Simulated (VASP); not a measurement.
Input of a VASP 6.6.1 run:

The input INCAR:

```
SYSTEM = CrGe6Mo2
PREC = Accurate ; ENCUT = 520
EDIFF = 1E-7 ; ISMEAR = 0
SIGMA = 0.2 ; LREAL = .FALSE.
LASPH = .TRUE. ; NELM = 80
ALGO = Normal ; ISIF = 2
LWAVE = .FALSE. ; LCHARG = .FALSE.
GGA = PE ; NBANDS = 72
```

File KPOINTS:

```
Automatic mesh
0
G
  6 6 6
  0 0 0
```

POSCAR

```
CrGe6Mo2
1.0
    4.6776640000      0.0000000000      0.0000000000
    2.3388320000      4.1121621000      0.0000000000
    2.3388320000      0.0000000000      7.0111961000
Cr Ge Mo
1 6 2
Direct
    0.0000000000      0.0000000000      0.0000000000
    0.3391900000      0.3216200000      1.0000000000
    0.0035000000      0.3224230000      0.6705770000
    0.6740770000      0.3224230000      0.3294230000
    0.6608100000      0.6783800000      1.0000000000
    0.3259230000      0.6775770000      0.6705770000
    0.9965000000      0.6775770000      0.3294230000
    0.6664240000      0.0000000000      0.6671520000
    0.3335760000      0.0000000000      0.3328480000
```

Potentials or basis: VASP PAW PBE potentials, release 64 (Cr_pv, Ge_d, Mo_sv).

Command:

```console
$ cat potpaw_PBE.64/Cr_pv/POTCAR potpaw_PBE.64/Ge_d/POTCAR potpaw_PBE.64/Mo_sv/POTCAR > POTCAR
$ mpirun -np 1 vasp_std > vasp.out
```

(1) What does it give for the band gap on the k mesh?

(2) Estimate the pressure.

(3) Estimate the largest force.

Answers

(1) zero (bands 62 and 63 overlap by 0.52 eV).

(2) 0.3 GPa.

(3) 0.015 eV/Å.

Caveat: the run has no spin polarisation.

The PBE single point behind this (9 atoms in its input) took 4.9 min on one MPI rank of Intel Xeon 6975P-C (Granite Rapids). The host was shared, so the time is rough.
